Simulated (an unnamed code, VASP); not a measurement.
**One calculation of Pd, two programs**

File INCAR:

```
SYSTEM = Pd
ALGO = Normal
EDIFF = 1E-6
ENCUT = 520
ISIF = 2
ISMEAR = -1
LASPH = .True.
LCHARG = .True.
LELF = .True.
LREAL = .False.
LVHAR = .True.
LWAVE = .False.
NBANDS = 28
NELM = 100
PREC = Accurate
SIGMA = 0.1
```

File KPOINTS:

```
k-points
0
Gamma
  15 15 4
  0 0 0
```

File POSCAR:

```
Pd
1.0
    2.6727753572      0.0000000000      0.0000000000
   -1.3363876786      2.3146913580      0.0000000000
    0.0000000000      0.0000000000      8.8137044565
Pd
4
Direct
    1.0000000000      1.0000000000      0.0000000000
    1.0000000000      0.0000000000      0.5000000000
    0.3333333333      0.6666666667      0.2500000000
    0.6666666667      0.3333333333      0.7500000000
```

Input for the unnamed code:

```yaml
crystal:
  lattice:
    - [2.6727753572, 0.0, 0.0]
    - [-1.3363876786, 2.314691358, 0.0]
    - [0.0, 0.0, 8.8137044565]
  atoms:
    - { symbol: Pd, position: [1.0, 1.0, 0.0] }
    - { symbol: Pd, position: [1.0, 0.0, 0.5] }
    - { symbol: Pd, position: [0.3333333333, 0.6666666667, 0.25] }
    - { symbol: Pd, position: [0.6666666667, 0.3333333333, 0.75] }
hamiltonian:
  xc: lda
  pseudopotentials:
    kind: paw
    paw:
      Pd: "pseudopotentials/Pd.paw"
basis:
  ecutwfc: 420
  fft_grid_basis: typed
kpoints:
  mp_grid: { grid: [15, 15, 4], shift: [0, 0, 0] }
magnetization:
  spin_polarized: false
scf:
  occupations: { method: fermi_dirac, width: 0.1 }
  lower_state_search: "off"
output:
  stress: true
```

Alike in both runs: task single point; functional LDA; k mesh 15 × 15 × 4; occupations fermi-dirac, width 0.1 eV; no spin polarisation.

|  | VASP | unnamed code |
| --- | --- | --- |
| version | VASP 6.6.1 | unnamed code |
| potentials or method | VASP PAW LDA potentials, release 64 (Pd), cutoff 520 eV | plane waves (420 eV) with PAW, scalar-relativistic |
| valence electrons in the cell | 40 | 72 |

```csv
,VASP,unnamed code,unnamed code less VASP
pressure (GPa),10.5,10.2,-0.30
"traceless stress, the component that is largest in VASP (GPa)",-0.19,-0.15,+0.049
```

LDA's correlation is that of Perdew and Zunger in VASP and of Perdew and Wang (1992) in the unnamed code. VASP's potentials hold 40 valence electrons a cell and the unnamed code's 72, so a difference there can come from the potentials and not from the codes.

How long it took:

|  | unnamed code | VASP |
| --- | --- | --- |
| wall time | 1.8 s | not given |
| run on | 2 threads | 1 core |
| processor | Intel Xeon 6975P-C (Granite Rapids) | Intel Xeon 6975P-C (Granite Rapids) |
| launch command | not recorded | `mpirun -np 1 vasp_std > vasp.out` |

Each run was timed once on a shared host, so it is rough. A run may also have computed things that aren't shown. The unnamed code was a development build.
